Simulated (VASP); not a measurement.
Set up this calculation in VASP 6.6.1, as the native input.

* Task: single point
* Functional: LDA
* Potentials or basis: VASP PAW LDA potentials, release 64 (Pd, Cu)
* Cutoff: 520 eV
* k mesh: 11 × 8 × 1
* Occupations: gaussian, width 0.1 eV
* Spin: no spin polarisation
* Dipole correction: yes
* Further INCAR settings: ALGO = Normal; EDIFF = 1e-07; NBANDS = 44

The structure of CuPd6 lies in POSCAR:

```
CuPd6
1.0
    2.7145474431      0.0000000000      0.0000000000
    0.0000000000      3.8389498098      0.0000000000
    0.0000000000      0.0000000000     25.7863686078
Pd Cu
6 1
Direct
    0.5000000000      0.5000000000      0.3296315247
    0.0000000000      0.0000000000      0.3822668430
    0.5000000000      0.5000000000      0.4349021614
    0.0000000000      0.0000000000      0.4878082037
    0.5000000000      0.5000000000      0.5419395581
    0.0000000000      0.0000000000      0.5904558244
    0.5000000000      0.0000000000      0.6681414581
```

The input as run:

INCAR

```
SYSTEM = CuPd6
PREC = Accurate
ENCUT = 520
EDIFF = 1E-7
ISMEAR = 0
SIGMA = 0.1
LREAL = .FALSE.
LASPH = .TRUE.
NELM = 60
ALGO = Normal
ISIF = 2
LWAVE = .FALSE.
LCHARG = .FALSE.
LDIPOL = .TRUE.
IDIPOL = 3
DIPOL = 0.5 0.5 0.491
GGA = CA
NBANDS = 44
```

KPOINTS

```
Automatic mesh
0
G
  11 8 1
  0 0 0
```

Potentials or basis: VASP PAW LDA potentials, release 64 (Pd, Cu).

Command:

```bash
$ cat potpaw_LDA.64/Pd/POTCAR potpaw_LDA.64/Cu/POTCAR > POTCAR
$ mpirun -np 1 vasp_std > vasp.out
```

It gave:

```yaml
Largest_force: 0.636 eV/Å
Band_gap_on_the_k_mesh: zero (an odd number of electrons rules out a gap without spin polarisation)
```

It took 17 min on 1 thread of Intel(R) Xeon(R) Platinum 8259CL CPU @ 2.50GHz (Skylake/Cascade Lake), with other jobs on the host, peak memory 0.45 GiB.
